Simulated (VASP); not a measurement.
# Sc (P6_3/mmc) in VASP: notebook

Sc is run at these levels: PBE; tasks: single point.

All numbers are computed with VASP 6.6.1; they aren't measurements. Logs are shortened: lines on timing, memory, paths and dates and some standing lists are left out, and cuts for length are marked.

### Step 1. The cell of the first run

Symmetry: P6_3/mmc, No. 194, hexagonal system. The conventional cell has a = 3.304 Å, b = 3.304 Å, c = 5.126 Å, α = 90.00°, β = 90.00°, γ = 120.00°. Sc (site symmetry -6m2) has 12 Sc at 3.19 to 3.30 Å within 4.2 Å.

### Step 2. Single point, PBE

INCAR reads:

```
SYSTEM = Sc
  PREC = Accurate
  ENCUT = 500
  EDIFF = 1E-6
  ISMEAR = -1
  SIGMA = 0.05
  LREAL = .FALSE.
  LASPH = .TRUE.
  NELM = 120
  ALGO = Normal
  ISIF = 2
  LWAVE = .FALSE.
  LCHARG = .TRUE.
  GGA = PE
  LELF = .TRUE.
  LVHAR = .TRUE.
  NBANDS = 18
  GGA_COMPAT = .FALSE.
```

KPOINTS reads:

```
regular mesh
0
G
  7 7 4
  0 0 0
```

POSCAR reads:

```
Sc
1.0
    3.3040276188      0.0000000000      0.0000000000
   -1.6520138094      2.8613718527      0.0000000000
    0.0000000000      0.0000000000      5.1257179235
Sc
2
Direct
    0.3333333333      0.6666666667      0.2500000000
    0.6666666667      0.3333333333      0.7500000000
```

Potentials or basis: VASP PAW PBE potentials, release 64 (Sc_sv).

The run is started by

```sh
cat potpaw_PBE.64/Sc_sv/POTCAR > POTCAR
mpirun -np 1 vasp_std > vasp.out
```

OUTCAR:

```text
SYSTEM = Sc
   PREC = Accurate
   ENCUT = 500
   EDIFF = 1E-6
   ISMEAR = -1
   LREAL = .FALSE.
   LASPH = .TRUE.
   NELM = 120
   ISIF = 2
   GGA = PE

 ion  position               nearest neighbor table
   1  0.333  0.667  0.250-   2 3.19   2 3.19   2 3.19   2 3.19   2 3.19   2 3.19
   2  0.667  0.333  0.750-   1 3.19   1 3.19   1 3.19   1 3.19   1 3.19   1 3.19

  LATTYP: Found a hexagonal cell.
 ALAT       =     3.3040276188
 C/A-ratio  =     1.5513544422

  Lattice vectors:

 A1 = (   3.3040276188,   0.0000000000,   0.0000000000)
 A2 = (  -1.6520138094,   2.8613718527,   0.0000000000)
 A3 = (   0.0000000000,   0.0000000000,   5.1257179235)

Analysis of symmetry for initial positions (statically):
=====================================================================
 Subroutine PRICEL returns:
 Original cell was already a primitive cell.

 Routine SETGRP: Setting up the symmetry group for a
 hexagonal supercell.

 Subroutine GETGRP returns: Found 24 space group operations
 (whereof 12 operations were pure point group operations)
 out of a pool of 24 trial point group operations.

The static configuration has the point symmetry D_3d.
 The point group associated with its full space group is D_6h.

Analysis of symmetry for dynamics (positions and initial velocities):
=====================================================================
 Subroutine PRICEL returns:
 Original cell was already a primitive cell.

 Routine SETGRP: Setting up the symmetry group for a
 hexagonal supercell.

 Subroutine GETGRP returns: Found 24 space group operations
 (whereof 12 operations were pure point group operations)
 out of a pool of 24 trial point group operations.

The dynamic configuration has the point symmetry D_3d.
 The point group associated with its full space group is D_6h.

 Subroutine INISYM returns: Found 24 space group operations
 (whereof 12 operations are pure point group operations),
 and found     1 'primitive' translations

----------------------------------------------------------------------------------------

                                     Primitive cell

  volume of cell :      48.4588

  direct lattice vectors                    reciprocal lattice vectors
     3.304027619  0.000000000  0.000000000     0.302660908  0.174741357  0.000000000
    -1.652013809  2.861371853  0.000000000     0.000000000  0.349482714  0.000000000
     0.000000000  0.000000000  5.125717923     0.000000000  0.000000000  0.195094622

  length of vectors
     3.304027619  3.304027619  5.125717923     0.349482714  0.349482714  0.195094622

  position of ions in fractional coordinates (direct lattice)
     0.333333333  0.666666667  0.250000000
     0.666666667  0.333333333  0.750000000

  ion indices of the primitive-cell ions
   primitive index   ion index
                 1           1
                 2           2

----------------------------------------------------------------------------------------

 KPOINTS: regular mesh

Automatic generation of k-mesh.
 Grid dimensions read from file:
 generate k-points for:    7    7    4

 Generating k-lattice:

  Cartesian coordinates                     Fractional coordinates (reciprocal lattice)
     0.043237273  0.024963051  0.000000000     0.142857143 -0.000000000  0.000000000
     0.000000000  0.049926102  0.000000000     0.000000000  0.142857143  0.000000000
     0.000000000  0.000000000  0.048773655     0.000000000  0.000000000  0.250000000

  Length of vectors
     0.049926102  0.049926102  0.048773655

  Shift w.r.t. Gamma in fractional coordinates (k-lattice)
     0.000000000  0.000000000  0.000000000

 Subroutine IBZKPT returns following result:
 ===========================================

 Found     24 irreducible k-points:

 Following reciprocal coordinates:
            Coordinates               Weight
  0.000000  0.000000  0.000000      1.000000
  0.142857  0.000000  0.000000      6.000000
  0.285714 -0.000000  0.000000      6.000000
  0.428571 -0.000000  0.000000      6.000000
  0.142857  0.142857  0.000000      6.000000
  0.285714  0.142857  0.000000     12.000000
[... 16 lines left out ...]
  0.428571  0.142857  0.500000      6.000000
  0.285714  0.285714  0.500000      6.000000
   k-points           NKPTS =     24   k-points in BZ     NKDIM =     24   number of bands    NBANDS=     18
   number of dos      NEDOS =    301   number of ions     NIONS =      2
   total plane-waves  NPLWV =  23040
   dimension x,y,z NGX =    24 NGY =   24 NGZ =   40
   dimension x,y,z NGXF=    48 NGYF=   48 NGZF=   80
   ions per type =               2
   NGX,Y,Z   is equivalent  to a cutoff of  12.08, 12.08, 12.97 a.u.
   NGXF,Y,Z  is equivalent  to a cutoff of  24.15, 24.15, 25.95 a.u.
 SYSTEM =  Sc
   PREC   = accura    normal or accurate (medium, high low for compatibility)
   ISTART =      0    job   : 0-new  1-cont  2-samecut
   ICHARG =      2    charge: 1-file 2-atom 10-const
   ISPIN  =      1    spin polarized calculation?
   LNONCOLLINEAR =      F non collinear calculations
   LSORBIT =      F    spin-orbit coupling
   LASPH  =      T    aspherical Exc in radial PAW
   ENCUT  =  500.0 eV  36.75 Ry    6.06 a.u.   6.02  6.02  9.35*2*pi/ulx,y,z
   NELM   =    120;   NELMIN=  2; NELMDL= -5     # of ELM steps
   EDIFF  = 0.1E-05   stopping-criterion for ELM
   LREAL  =      F    real-space projection
   EDIFFG = 0.1E-04   stopping-criterion for IOM
   NSW    =      0    number of steps for IOM
   IBRION =     -1    ionic relax: 0-MD 1-quasi-New 2-CG
   NFREE  =      0    steps in history (QN), initial steepest desc. (CG)
   ISIF   =      2    stress and relaxation
   ISYM   =      2    0-nonsym 1-usesym 2-fastsym
   POTIM  = 0.5000    time-step for ionic-motion
   TEBEG  =    0.0;   TEEND  =   0.0 temperature during run
   PSTRESS=    0.0 pullay stress
   NELECT =      22.0000    total number of electrons
   NUPDOWN=      -1.0000    fix difference up-down
   EMIN   =  10.00;   EMAX   =-10.00  energy-range for DOS
   EFERMI =   0.00;   METHOD = LEGACY
   ISMEAR =    -1;   SIGMA  =   0.05  broadening in eV -4-tet -1-fermi 0-gaus
   EFERMI_NEDOS =   21; number of points for ismear=-14 and -15
   IALGO  =     38    algorithm
   IMIX   =      4    mixing-type and parameters
     AMIX     =   0.40;   BMIX     =  1.00
     AMIX_MAG =   1.60;   BMIX_MAG =  1.00
  volume/ion in A,a.u.               =      24.23       163.51
  Fermi-wavevector in a.u.,A,eV,Ry     =   1.258225  2.377700 21.539779  1.583129
  Thomas-Fermi vector in A             =   2.391845
   LORBIT       =      0    0 simple, 1 ext, 2 COOP (PROOUT), +10 PAW based schemes
   GGA     = PE    functional components
   LHFCALC =     F    Hartree Fock is set to
   AEXX    =    0.0000 exact exchange contribution
   IVDW    =     0    specifies the selected vdW correction
   LEPSILON=     F    determine dielectric tensor
   LRPA    =     F    only Hartree local field effects (RPA)
 non-spin polarized calculation
  energy-cutoff  :      500.00
  volume of cell :       48.46
 maximum number of plane-waves:      1249
   NGX = 13   NGY = 13   NGZ = 19

 number of electron      22.0000004 magnetization

 Free energy of the ion-electron system (eV)
  ---------------------------------------------------
  ext. energy  EPLUGINS =         0.00000000
  ---------------------------------------------------
  free energy    TOTEN  =       -12.52287898 eV

  energy without entropy =      -12.49625955  energy(sigma->0) =      -12.50956927

 E-fermi :   3.7680     XC(G=0):  -9.9453

 val. band max:        3.7085898631   @ k =   0.1429   0.1429   0.2500
 cond. band min:       3.8035401786   @ k =   0.2857   0.1429   0.2500
 fundamental gap:      0.0949503155
 Fermi energy:         3.7680489290

 k-point     1 :       0.0000    0.0000    0.0000
  band No.  band energies     occupation
      1     -45.5919      2.00000
      2     -45.5143      2.00000
      3     -24.4333      2.00000
      4     -24.0786      2.00000
      5     -24.0786      2.00000
      6     -24.0070      2.00000
[... 10 lines left out ...]
     17       6.1159      0.00000
     18       6.1159      0.00000

 k-point     2 :       0.1429    0.0000    0.0000
  band No.  band energies     occupation
      1     -45.5821      2.00000
      2     -45.5114      2.00000
      3     -24.4057      2.00000
      4     -24.1292      2.00000
      5     -24.0962      2.00000
      6     -24.0598      2.00000
[... 10 lines left out ...]
     17       6.0761      0.00000
     18       6.1362      0.00000

 k-point     3 :       0.2857   -0.0000    0.0000
  band No.  band energies     occupation
      1     -45.5585      2.00000
      2     -45.5062      2.00000
      3     -24.3344      2.00000
      4     -24.2449      2.00000
      5     -24.1729      2.00000
      6     -24.1332      2.00000
[... 10 lines left out ...]
     17       6.7334      0.00000
     18       6.8560      0.00000

 k-point     4 :       0.4286   -0.0000    0.0000
  band No.  band energies     occupation
      1     -45.5358      2.00000
      2     -45.5057      2.00000
      3     -24.3391      2.00000
      4     -24.2590      2.00000
      5     -24.2551      2.00000
      6     -24.1614      2.00000
[... 10 lines left out ...]
     17       7.6275      0.00000
     18       7.7814      0.00000

 k-point     5 :       0.1429    0.1429    0.0000
  band No.  band energies     occupation
      1     -45.5653      2.00000
      2     -45.5074      2.00000
      3     -24.3560      2.00000
      4     -24.1921      2.00000
      5     -24.1741      2.00000
      6     -24.0992      2.00000
[... 10 lines left out ...]
     17       6.3540      0.00000
     18       6.7851      0.00000

 k-point     6 :       0.2857    0.1429    0.0000
  band No.  band energies     occupation
      1     -45.5415      2.00000
      2     -45.5052      2.00000
      3     -24.2909      2.00000
      4     -24.2768      2.00000
      5     -24.2389      2.00000
      6     -24.1577      2.00000
[... 10 lines left out ...]
     17       7.2856      0.00000
     18       7.7655      0.00000

 k-point     7 :       0.4286    0.1429    0.0000
  band No.  band energies     occupation
      1     -45.5277      2.00000
      2     -45.5074      2.00000
      3     -24.3380      2.00000
      4     -24.2575      2.00000
      5     -24.2224      2.00000
      6     -24.1913      2.00000
[... 10 lines left out ...]
     17       7.6295      0.00000
     18       7.8163      0.00000

 k-point     8 :       0.2857    0.2857    0.0000
  band No.  band energies     occupation
      1     -45.5232      2.00000
      2     -45.5090      2.00000
      3     -24.3068      2.00000
      4     -24.2520      2.00000
      5     -24.2059      2.00000
      6     -24.2028      2.00000
[... 10 lines left out ...]
     17       7.6469      0.00000
     18       7.7273      0.00000
[... 229 lines left out ...]
     17       7.2441      0.00000
     18       7.3747      0.00000

 k-point    20 :       0.4286   -0.0000    0.5000
  band No.  band energies     occupation
      1     -45.5207      2.00000
      2     -45.5207      2.00000
      3     -24.3794      2.00000
      4     -24.3794      2.00000
      5     -24.1033      2.00000
      6     -24.1033      2.00000
[... 10 lines left out ...]
     17       7.6231      0.00000
     18       7.7210      0.00000

 k-point    21 :       0.1429    0.1429    0.5000
  band No.  band energies     occupation
      1     -45.5364      2.00000
      2     -45.5364      2.00000
      3     -24.2734      2.00000
      4     -24.2734      2.00000
      5     -24.0977      2.00000
      6     -24.0977      2.00000
[... 10 lines left out ...]
     17       7.1916      0.00000
     18       7.1921      0.00000

 k-point    22 :       0.2857    0.1429    0.5000
  band No.  band energies     occupation
      1     -45.5233      2.00000
      2     -45.5233      2.00000
      3     -24.3427      2.00000
      4     -24.3427      2.00000
      5     -24.1400      2.00000
      6     -24.1400      2.00000
[... 10 lines left out ...]
     17       7.6176      0.00000
     18       7.6511      0.00000

 k-point    23 :       0.4286    0.1429    0.5000
  band No.  band energies     occupation
      1     -45.5175      2.00000
      2     -45.5175      2.00000
      3     -24.3752      2.00000
      4     -24.3752      2.00000
      5     -24.1590      2.00000
      6     -24.1590      2.00000
[... 10 lines left out ...]
     17       7.5842      0.00000
     18       7.5843      0.00000

 k-point    24 :       0.2857    0.2857    0.5000
  band No.  band energies     occupation
      1     -45.5161      2.00000
      2     -45.5161      2.00000
      3     -24.3474      2.00000
      4     -24.3474      2.00000
      5     -24.2093      2.00000
      6     -24.2093      2.00000
[... 10 lines left out ...]
     17       7.5398      0.00000
     18       7.5398      0.00000

------------------------ aborting loop because EDIFF is reached ----------------------------------------

  FORCE on cell =-STRESS in cart. coord.  units (eV):
  Direction    XX          YY          ZZ          XY          YZ          ZX
  --------------------------------------------------------------------------------------
  -------------------------------------------------------------------------------------
  Total        0.2537868      0.2537868      0.2543324      0.0000000      0.0000000      0.0000000
  in kB        8.3908691      8.3908691      8.4089091      0.0000000      0.0000000      0.0000000
  external PRESSURE =       8.3968825 kB  Pullay stress =       0.0000000 kB

 VOLUME and BASIS-vectors are now :
 -----------------------------------------------------------------------------
  energy-cutoff  :      500.00
  volume of cell :       48.46
      direct lattice vectors                 reciprocal lattice vectors
     3.304027619  0.000000000  0.000000000     0.302660908  0.174741357  0.000000000
    -1.652013809  2.861371853  0.000000000     0.000000000  0.349482714  0.000000000
     0.000000000  0.000000000  5.125717923     0.000000000  0.000000000  0.195094622

 POSITION                                       TOTAL-FORCE (eV/Angst)
 -----------------------------------------------------------------------------------
     -0.00000      1.90758      1.28143        -0.000000      0.000000      0.000000
      1.65201      0.95379      3.84429         0.000000      0.000000      0.000000
 -----------------------------------------------------------------------------------
    total drift:                               -0.000000      0.000000     -0.000000

  FREE ENERGIE OF THE ION-ELECTRON SYSTEM (eV)
  ---------------------------------------------------
  free  energy   TOTEN  =       -12.5228789818 eV

  energy  without entropy=      -12.4962595522  energy(sigma->0) =      -12.50956927
```

Run time: 30 s. Hardware: 1 thread of Intel Xeon 8259CL, shared host; peak memory 0.16 GiB.

What came out:

- Free energy: -12.5229 eV
- Pressure: 0.8 GPa
- Band gap on the k mesh: zero (bands 11 and 12 overlap by 1.50 eV)

(Continued in part 2 of 2.)

The gap in the log of VASP goes by the Fermi energy; the results here count the filled bands.